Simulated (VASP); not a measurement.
# Te2Pb3Se in VASP: notebook

Te2Pb3Se is run at these levels: PBE; tasks: single point.

Everything below comes from runs of VASP 6.6.1. Logs are shortened: lines on timing, memory, paths and dates and some standing lists are left out, and cuts for length are marked.

## Step 1: The cell of the first run

It takes space group Imm2 (No. 44, orthorhombic). The conventional cell has a = 4.572 Å, b = 19.298 Å, c = 4.643 Å, α = 90.00°, β = 90.00°, γ = 90.00°. Te (site symmetry m) has 6 Pb at 3.18 to 3.34 Å within 4.2 Å. Within 4.1 Å of Pb (site symmetry m) lie 1 Se at 3.12 Å and 5 Te at 3.18 to 3.34 Å. Within 3.9 Å of Pb (site symmetry mm2) lie 4 Se at 3.00 to 3.54 Å and 2 Te at 3.26 Å. Within 3.9 Å of Se (site symmetry mm2) lie 6 Pb at 3.00 to 3.54 Å.

## Step 2: Single point, PBE

Contents of INCAR:

```
SYSTEM = Te2Pb3Se
PREC     = Accurate       ! precision mode
ENCUT    = 520            ! plane-wave cutoff, eV
EDIFF    = 1E-6           ! SCF threshold, eV
ISMEAR   = 0              ! smearing method
SIGMA    = 0.1            ! smearing width, eV
LREAL    = .False.        ! projectors in reciprocal space
LASPH    = .True.         ! aspherical terms in the spheres
NELM     = 80             ! most SCF steps
ALGO     = Normal         ! electronic algorithm
ISIF     = 2              ! what is computed and relaxed
LWAVE    = .False.        ! write WAVECAR
LCHARG   = .True.         ! write CHGCAR
GGA      = PE             ! functional
LELF     = .True.         ! ELF
LVHAR    = .True.       
NBANDS   = 39             ! bands
```

Contents of KPOINTS:

```
regular mesh
0
Gamma
  6 6 6
  0 0 0
```

Contents of POSCAR:

```
Te2Pb3Se
1.0
   -2.2859855542      9.6490382993      2.3215515687
    2.2859855542     -9.6490382993      2.3215515687
    2.2859855542      9.6490382993     -2.3215515687
Te Pb Se
2 3 1
Direct
    0.3144328280      0.9826533564      0.3317794715
    0.6508738849      0.9826533564      0.6682205285
    0.1687184592      0.0074572549      0.1612612043
    0.8461960506      0.0074572549      0.8387387957
    0.5548976824      0.0548976824      0.5000000000
    0.9720057985      0.9720057985      0.0000000000
```

Potentials or basis: VASP PAW PBE potentials, release 64 (Te, Pb_d, Se).

On the command line:

```sh
$ cat potpaw_PBE.64/Te/POTCAR potpaw_PBE.64/Pb_d/POTCAR potpaw_PBE.64/Se/POTCAR > POTCAR
$ mpirun -np 1 vasp_std > vasp.out
```

OUTCAR:

```text
SYSTEM = Te2Pb3Se
   PREC = Accurate
   ENCUT = 520
   EDIFF = 1E-6
   ISMEAR = 0
   LREAL = .False.
   LASPH = .True.
   NELM = 80
   ISIF = 2
   GGA = PE

 ion  position               nearest neighbor table
   1  0.314  0.983  0.332-   4 3.18   4 3.18   5 3.26   3 3.29   4 3.34   4 3.34
   2  0.651  0.983  0.668-   3 3.18   3 3.18   5 3.26   4 3.29   3 3.34   3 3.34
   3  0.169  0.007  0.161-   6 3.12   2 3.18   2 3.18   1 3.29   2 3.34   2 3.34
   4  0.846  0.007  0.839-   6 3.12   1 3.18   1 3.18   2 3.29   1 3.34   1 3.34
   5  0.555  0.055  0.500-   6 3.00   6 3.00   1 3.26   2 3.26
   6  0.972  0.972  0.000-   5 3.00   5 3.00   4 3.12   3 3.12

  LATTYP: Found a body centered orthorhombic cell.
 ALAT       =     4.5719711084
 B/A-ratio  =     1.0155582849
 C/A-ratio  =     4.2209533134

  Lattice vectors:

 A1 = (   2.2859855542,  -9.6490382993,  -2.3215515687)
 A2 = (  -2.2859855542,  -9.6490382993,   2.3215515687)
 A3 = (  -2.2859855542,   9.6490382993,  -2.3215515687)

Analysis of symmetry for initial positions (statically):
=====================================================================
 Subroutine PRICEL returns:
 Original cell was already a primitive cell.

 Routine SETGRP: Setting up the symmetry group for a
 body centered orthorhombic supercell.

 Subroutine GETGRP returns: Found  4 space group operations
 (whereof  4 operations were pure point group operations)
 out of a pool of  8 trial point group operations.

The static configuration has the point symmetry C_2v.

Analysis of symmetry for dynamics (positions and initial velocities):
=====================================================================
 Subroutine PRICEL returns:
 Original cell was already a primitive cell.

 Routine SETGRP: Setting up the symmetry group for a
 body centered orthorhombic supercell.

 Subroutine GETGRP returns: Found  4 space group operations
 (whereof  4 operations were pure point group operations)
 out of a pool of  8 trial point group operations.

The dynamic configuration has the point symmetry C_2v.

 Subroutine INISYM returns: Found  4 space group operations
 (whereof  4 operations are pure point group operations),
 and found     1 'primitive' translations

----------------------------------------------------------------------------------------

                                     Primitive cell

  volume of cell :     204.8311

  direct lattice vectors                    reciprocal lattice vectors
    -2.285985554  9.649038299  2.321551569     0.000000000  0.051818636  0.215373204
     2.285985554 -9.649038299  2.321551569     0.218724042  0.000000000  0.215373204
     2.285985554  9.649038299 -2.321551569     0.218724042  0.051818636  0.000000000

  length of vectors
    10.184265891 10.184265891 10.184265891     0.221519272  0.306962251  0.224778508

  position of ions in fractional coordinates (direct lattice)
     0.314432828  0.982653356  0.331779471
     0.650873885  0.982653356  0.668220529
     0.168718459  0.007457255  0.161261204
     0.846196051  0.007457255  0.838738796
     0.554897682  0.054897682  0.500000000
     0.972005798  0.972005798  0.000000000

  ion indices of the primitive-cell ions
   primitive index   ion index
                 1           1
                 2           2
                 3           3
                 4           4
                 5           5
                 6           6

----------------------------------------------------------------------------------------

 KPOINTS: regular mesh

Automatic generation of k-mesh.
 Grid dimensions read from file:
 generate k-points for:    6    6    6

 Generating k-lattice:

  Cartesian coordinates                     Fractional coordinates (reciprocal lattice)
     0.000000000  0.008636439  0.035895534     0.166666667  0.000000000 -0.000000000
     0.036454007  0.000000000  0.035895534     0.000000000  0.166666667 -0.000000000
     0.036454007  0.008636439  0.000000000    -0.000000000  0.000000000  0.166666667

  Length of vectors
     0.036919879  0.051160375  0.037463085

  Shift w.r.t. Gamma in fractional coordinates (k-lattice)
     0.000000000  0.000000000  0.000000000

 Subroutine IBZKPT returns following result:
 ===========================================

 Found     46 irreducible k-points:

 Following reciprocal coordinates:
            Coordinates               Weight
  0.000000  0.000000  0.000000      1.000000
  0.166667  0.000000  0.000000      4.000000
  0.333333  0.000000  0.000000      4.000000
  0.500000 -0.000000  0.000000      2.000000
  0.000000  0.166667  0.000000      4.000000
  0.166667  0.166667 -0.000000      8.000000
[... 16 lines left out ...]
 -0.166667  0.166667  0.166667      2.000000
  0.166667  0.333333  0.166667      4.000000
 [... further k-points ...]
   k-points           NKPTS =     46   k-points in BZ     NKDIM =     46   number of bands    NBANDS=     39
   number of dos      NEDOS =    301   number of ions     NIONS =      6
   total plane-waves  NPLWV = 512000
   dimension x,y,z NGX =    80 NGY =   80 NGZ =   80
   dimension x,y,z NGXF=   160 NGYF=  160 NGZF=  160
   ions per type =               2   3   1
   NGX,Y,Z   is equivalent  to a cutoff of  13.06, 13.06, 13.06 a.u.
   NGXF,Y,Z  is equivalent  to a cutoff of  26.12, 26.12, 26.12 a.u.
 SYSTEM =  Te2Pb3Se
   PREC   = accura    normal or accurate (medium, high low for compatibility)
   ISTART =      0    job   : 0-new  1-cont  2-samecut
   ICHARG =      2    charge: 1-file 2-atom 10-const
   ISPIN  =      1    spin polarized calculation?
   LNONCOLLINEAR =      F non collinear calculations
   LSORBIT =      F    spin-orbit coupling
   LASPH  =      T    aspherical Exc in radial PAW
   ENCUT  =  520.0 eV  38.22 Ry    6.18 a.u.  18.94 18.94 18.94*2*pi/ulx,y,z
   NELM   =     80;   NELMIN=  2; NELMDL= -5     # of ELM steps
   EDIFF  = 0.1E-05   stopping-criterion for ELM
   LREAL  =      F    real-space projection
   EDIFFG = 0.1E-04   stopping-criterion for IOM
   NSW    =      0    number of steps for IOM
   IBRION =     -1    ionic relax: 0-MD 1-quasi-New 2-CG
   NFREE  =      0    steps in history (QN), initial steepest desc. (CG)
   ISIF   =      2    stress and relaxation
   ISYM   =      2    0-nonsym 1-usesym 2-fastsym
   POTIM  = 0.5000    time-step for ionic-motion
   TEBEG  =    0.0;   TEEND  =   0.0 temperature during run
   PSTRESS=    0.0 pullay stress
   NELECT =      60.0000    total number of electrons
   NUPDOWN=      -1.0000    fix difference up-down
   EMIN   =  10.00;   EMAX   =-10.00  energy-range for DOS
   EFERMI =   0.00;   METHOD = LEGACY
   ISMEAR =     0;   SIGMA  =   0.10  broadening in eV -4-tet -1-fermi 0-gaus
   EFERMI_NEDOS =   21; number of points for ismear=-14 and -15
   IALGO  =     38    algorithm
   IMIX   =      4    mixing-type and parameters
     AMIX     =   0.40;   BMIX     =  1.00
     AMIX_MAG =   1.60;   BMIX_MAG =  1.00
  volume/ion in A,a.u.               =      34.14       230.38
  Fermi-wavevector in a.u.,A,eV,Ry     =   1.087243  2.054591 16.083412  1.182097
  Thomas-Fermi vector in A             =   2.223398
   LORBIT       =      0    0 simple, 1 ext, 2 COOP (PROOUT), +10 PAW based schemes
   GGA     = PE    functional components
   LHFCALC =     F    Hartree Fock is set to
   AEXX    =    0.0000 exact exchange contribution
   IVDW    =     0    specifies the selected vdW correction
   LEPSILON=     F    determine dielectric tensor
   LRPA    =     F    only Hartree local field effects (RPA)
 non-spin polarized calculation
 Gauss-broadening in eV      SIGMA  =   0.10
  energy-cutoff  :      520.00
  volume of cell :      204.83
 maximum number of plane-waves:      5545
 NGX is ok and might be reduce to    80

 number of electron      60.0000001 magnetization

 Free energy of the ion-electron system (eV)
  ---------------------------------------------------
  ext. energy  EPLUGINS =         0.00000000
  ---------------------------------------------------
  free energy    TOTEN  =       -23.14638591 eV

  energy without entropy =      -23.14638591  energy(sigma->0) =      -23.14638591

 E-fermi :   5.0490     XC(G=0):  -9.0710

 val. band max:        4.6718454611   @ k =   0.5000   0.5000   0.0000
 cond. band min:       5.4270226174   @ k =   0.5000   0.5000   0.0000
 fundamental gap:      0.7551771563
 Fermi energy:         5.0490049298

 k-point     1 :       0.0000    0.0000    0.0000
  band No.  band energies     occupation
      1     -12.0661      2.00000
      2     -12.0438      2.00000
      3     -12.0364      2.00000
      4     -12.0311      2.00000
      5     -12.0171      2.00000
      6     -11.9599      2.00000
[... 31 lines left out ...]
     38       9.3176      0.00000
     39       9.6169      0.00000

 k-point     2 :       0.1667    0.0000    0.0000
  band No.  band energies     occupation
      1     -12.0623      2.00000
      2     -12.0412      2.00000
      3     -12.0387      2.00000
      4     -12.0320      2.00000
      5     -12.0170      2.00000
      6     -11.9559      2.00000
[... 31 lines left out ...]
     38       8.8332      0.00000
     39       9.0746      0.00000

 k-point     3 :       0.3333    0.0000    0.0000
  band No.  band energies     occupation
      1     -12.0552      2.00000
      2     -12.0434      2.00000
      3     -12.0353      2.00000
      4     -12.0340      2.00000
      5     -12.0169      2.00000
      6     -11.9488      2.00000
[... 31 lines left out ...]
     38       8.4894      0.00000
     39       9.0132      0.00000

 k-point     4 :       0.5000   -0.0000    0.0000
  band No.  band energies     occupation
      1     -12.0521      2.00000
      2     -12.0457      2.00000
      3     -12.0350      2.00000
      4     -12.0320      2.00000
      5     -12.0170      2.00000
      6     -11.9457      2.00000
[... 31 lines left out ...]
     38       8.4776      0.00000
     39       8.8407      0.00000
[... 754 lines left out ...]
     38       9.5882      0.00000
     39       9.7569      0.00000

 k-point    23 :      -0.1667    0.1667    0.1667
  band No.  band energies     occupation
      1     -12.0597      2.00000
      2     -12.0504      2.00000
      3     -12.0306      2.00000
      4     -12.0261      2.00000
      5     -12.0211      2.00000
      6     -11.9456      2.00000
[... 31 lines left out ...]
     38       8.3425      0.00000
     39       8.8692      0.00000

 k-point    24 :       0.1667    0.3333    0.1667
  band No.  band energies     occupation
      1     -12.0878      2.00000
      2     -12.0466      2.00000
      3     -12.0351      2.00000
      4     -12.0230      2.00000
      5     -12.0151      2.00000
      6     -11.9692      2.00000
[... 31 lines left out ...]
     38      10.1777      0.00000
     39      10.1986      0.00000

 [... further k-points ...]
[... 5 lines left out ...]
  --------------------------------------------------------------------------------------
  -------------------------------------------------------------------------------------
  Total       -0.1741262      0.1377115     -0.0744604      0.0000000      0.0000000      0.0000000
  in kB       -1.3620055      1.0771717     -0.5824249      0.0000000      0.0000000      0.0000000
  external PRESSURE =      -0.2890862 kB  Pullay stress =       0.0000000 kB

 VOLUME and BASIS-vectors are now :
 -----------------------------------------------------------------------------
  energy-cutoff  :      520.00
  volume of cell :      204.83
      direct lattice vectors                 reciprocal lattice vectors
    -2.285985554  9.649038299  2.321551569     0.000000000  0.051818636  0.215373204
     2.285985554 -9.649038299  2.321551569     0.218724042  0.000000000  0.215373204
     2.285985554  9.649038299 -2.321551569     0.218724042  0.051818636  0.000000000

 POSITION                                       TOTAL-FORCE (eV/Angst)
 -----------------------------------------------------------------------------------
      2.28599     -3.24633      2.24101         0.000000      0.004322      0.026312
      2.28599      3.24633      2.24101         0.000000     -0.004322      0.026312
     -0.00000      3.11203      0.03462        -0.000000     -0.003785     -0.023163
      0.00000     16.18605      0.03462         0.000000      0.003785     -0.023163
      0.00000      9.64904      0.25490        -0.000000      0.000000     -0.021200
      0.00000      0.00000      4.51312        -0.000000      0.000000      0.014902
 -----------------------------------------------------------------------------------
    total drift:                                0.000000      0.000000     -0.000109

  FREE ENERGIE OF THE ION-ELECTRON SYSTEM (eV)
  ---------------------------------------------------
  free  energy   TOTEN  =       -23.1463859117 eV

  energy  without entropy=      -23.1463859110  energy(sigma->0) =      -23.14638591
```

It took 30 min on 1 thread of Intel Xeon Platinum 8488C (Sapphire Rapids), shared host; peak memory 1.1 GiB.

What came out:

* Free energy: -23.1464 eV
* Pressure: 0.0 GPa
* Largest force: 0.027 eV/Å
* Band gap on the k mesh: 0.76 eV

Forces in eV/Å, atoms in the order of the input:
```
Te   0.000  0.004  0.026
Te   0.000 -0.004  0.026
Pb   0.000 -0.004 -0.023
Pb   0.000  0.004 -0.023
Pb   0.000  0.000 -0.021
Se   0.000  0.000  0.015
```

Stress tensor (GPa, compression positive):
```
-0.14  0.00  0.00
 0.00  0.11  0.00
 0.00  0.00 -0.06
```

Caveat: spin-orbit coupling is left out, which moves the levels of the heavy elements. A k mesh can miss the band edges.

## Step 3: Single point, PBE

Contents of INCAR:

```
SYSTEM = Te2Pb3Se
PREC     = Accurate       ! precision mode
ENCUT    = 520            ! plane-wave cutoff, eV
EDIFF    = 1E-6           ! SCF threshold, eV
ISMEAR   = 0              ! smearing method
SIGMA    = 0.1            ! smearing width, eV
LREAL    = .FALSE.        ! projectors in reciprocal space
LASPH    = .TRUE.         ! aspherical terms in the spheres
NELM     = 60             ! most SCF steps
ALGO     = Normal         ! electronic algorithm
ISIF     = 2              ! what is computed and relaxed
LWAVE    = .FALSE.        ! write WAVECAR
LCHARG   = .FALSE.        ! write CHGCAR
GGA      = PE             ! functional
NBANDS   = 72             ! bands
```

Contents of KPOINTS:

```
Automatic mesh
0
G
  4 2 4
  0 0 0
```

Contents of POSCAR:

```
Te2Pb3Se
1.0
   -0.0025923258     -4.6431013833     -0.0030932422
    9.1439411861      0.0043352671      0.0002353420
   -2.2847272874      2.3289736468      9.6505223349
Te Pb Se
4 6 2
Direct
    0.8506071331      0.4158635086      0.6638179993
    0.8501449670      0.9156042020      0.6632188985
    0.1866355130      0.0837185095      0.3364672947
    0.1868546828      0.5840201091      0.3368151967
    0.6551938778      0.3311009942      0.3227351200
    0.6549138910      0.8311147293      0.3222287089
    0.3321544102      0.1700079997      0.6773027875
    0.3322070577      0.6701179184      0.6773845925
   -0.0526747599      0.0000079617     -0.0001283031
   -0.0545250455      0.4997344967      0.0002386935
    0.5290427530      0.2490618820      0.0000279313
    0.5294455201      0.7496476888     -0.0001089197
```

Potentials or basis: VASP PAW PBE potentials, release 64 (Te, Pb_d, Se).

On the command line:

```sh
$ cat potpaw_PBE.64/Te/POTCAR potpaw_PBE.64/Pb_d/POTCAR potpaw_PBE.64/Se/POTCAR > POTCAR
$ mpirun -np 1 vasp_std > vasp.out
```

It took 21 min on 1 thread of Intel Xeon (Emerald Rapids), shared host; peak memory 0.75 GiB.

The run converged. Its results:

```
Free energy            : -46.2890 eV
Pressure               : -0.1 GPa
Largest force          : 0.012 eV/Å
Band gap on the k mesh : 0.76 eV
```

Forces in eV/Å, atoms in the order of the input:
```
Te  -0.003 -0.003 -0.012
Te   0.004 -0.005 -0.003
Te   0.006 -0.006  0.007
Te  -0.004 -0.006 -0.002
Pb  -0.001  0.010  0.004
Pb  -0.004  0.007  0.005
Pb  -0.004  0.008 -0.001
Pb  -0.003  0.007  0.000
Pb   0.001  0.007  0.000
Pb   0.007  0.002 -0.001
Se   0.004 -0.010  0.001
Se  -0.003 -0.011  0.001
```

Levels at points of the mesh, in eV from the valence-band top:
| k point | band 57 | band 58 | band 59 | band 60 | band 61 | band 62 | band 63 | band 64 |
| --- | --- | --- | --- | --- | --- | --- | --- | --- |
| (0.00, 0.00, 0.00) | -0.84 | -0.67 | -0.42 | 0.00 | 0.76 | 1.41 | 1.50 | 1.54 |
| (0.50, 0.00, 0.00) | -0.75 | -0.70 | -0.35 | -0.06 | 0.82 | 1.43 | 1.57 | 1.62 |
| (0.00, 0.50, 0.00) | -0.98 | -0.98 | -0.60 | -0.59 | 2.20 | 2.20 | 2.34 | 2.35 |
| (0.50, 0.50, 0.00) | -1.43 | -1.43 | -0.67 | -0.67 | 1.82 | 1.83 | 2.72 | 2.73 |
| (0.00, 0.00, 0.50) | -0.61 | -0.42 | -0.06 | 0.00 | 0.76 | 1.41 | 1.49 | 1.54 |
| (0.50, 0.00, 0.50) | -0.75 | -0.70 | -0.35 | -0.07 | 0.81 | 1.43 | 1.58 | 1.62 |
| (0.00, 0.50, 0.50) | -0.66 | -0.65 | -0.27 | -0.27 | 1.46 | 1.46 | 2.13 | 2.14 |
| (0.50, 0.50, 0.50) | -1.43 | -1.43 | -0.67 | -0.67 | 1.81 | 1.81 | 2.72 | 2.73 |

Caveat: spin-orbit coupling is left out, which moves the levels of the heavy elements.
